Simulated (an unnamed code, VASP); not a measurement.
# One calculation of W, two programs

```
W
1.0
    -1.67459    1.59823    1.59823
     1.59823   -1.67459    1.59823
     1.59823    1.59823   -1.67459
W
1
Direct
  0.00000 0.00000 0.00000
```

Alike in both runs: task single point; functional r2SCAN; k mesh 24 × 24 × 24; occupations gaussian, width 0.15 eV; no spin polarisation.

```csv
,VASP,unnamed code
version,VASP 6.6.1,unnamed code
potentials or method,"VASP PAW PBE potentials, release 64 (W_sv)","scalar-relativistic, plane waves, PAW"
plane-wave cutoff (eV),520,500
valence electrons in the cell,14,14
```

The unnamed code gave:

- gap on the k mesh at the Fermi level (eV): none
- pressure (GPa): -6.2
- traceless stress, the component that is largest in VASP (GPa): 8.18

Problem. What did VASP give for the same quantities?

Solution. gap on the k mesh at the Fermi level (eV): none; pressure (GPa): -5.0; traceless stress, the component that is largest in VASP (GPa): 8.32.

VASP's potentials were made for PBE, not for r2SCAN. A gap of «none» marks a metal or a gap that the smearing closes.

Neither program's run includes spin-orbit coupling.

How long it took:

|  | VASP | unnamed code |
| --- | --- | --- |
| wall time | not given | 25 s |
| run on | 1 core | 1 thread |
| processor | AMD EPYC 7R13 (Zen 3) | Intel Xeon Platinum 8488C (Sapphire Rapids) |
| launch command | `mpirun -np 1 vasp_std > vasp.out` | `dft run input.yaml --threads 1 --pin off --max-ram 2560MiB --backend cpu --events-out ev --progress --plain --runs-dir out` |

Each run was timed once on a shared host, so it is rough. A time includes anything else that the run computed. The unnamed code was a development build. These times show the scale of the cost.
